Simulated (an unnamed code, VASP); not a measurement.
# KF in VASP and in the unnamed code

```
K F
1.0
     0.07192    2.67770    2.67770
     2.67770    0.07192    2.67770
     2.67770    2.67770    0.07192
K F
1 1
Direct
  0.00000 0.00000 0.00000
  0.50000 0.50000 0.50000
```

Change from the starting cell: epitaxial_111 strain -2.0%.

Alike in both runs: task single point; functional HSE06; k mesh 6 × 6 × 6; no spin polarisation.

|  | VASP | unnamed code |
| --- | --- | --- |
| version | VASP 6.6.1 | unnamed code |
| potentials or method | VASP PAW PBE potentials, release 64 (K_sv, F) | plane waves, PAW |
| plane-wave cutoff (eV) | 520 | 420 |
| occupations | gaussian, width 0.01 eV | fixed |
| valence electrons in the cell | 16 | 16 |

```csv
,VASP,unnamed code,unnamed code less VASP
gap on the k mesh at the Fermi level (eV),8.34,8.36,+0.020
pressure (GPa),1.9,1.7,-0.14
"traceless stress, the component that is largest in VASP (GPa)",-0.39,-0.39,-0.005
```

The unnamed code's warnings: stress exchange threshold loose, stress scf threshold loose.
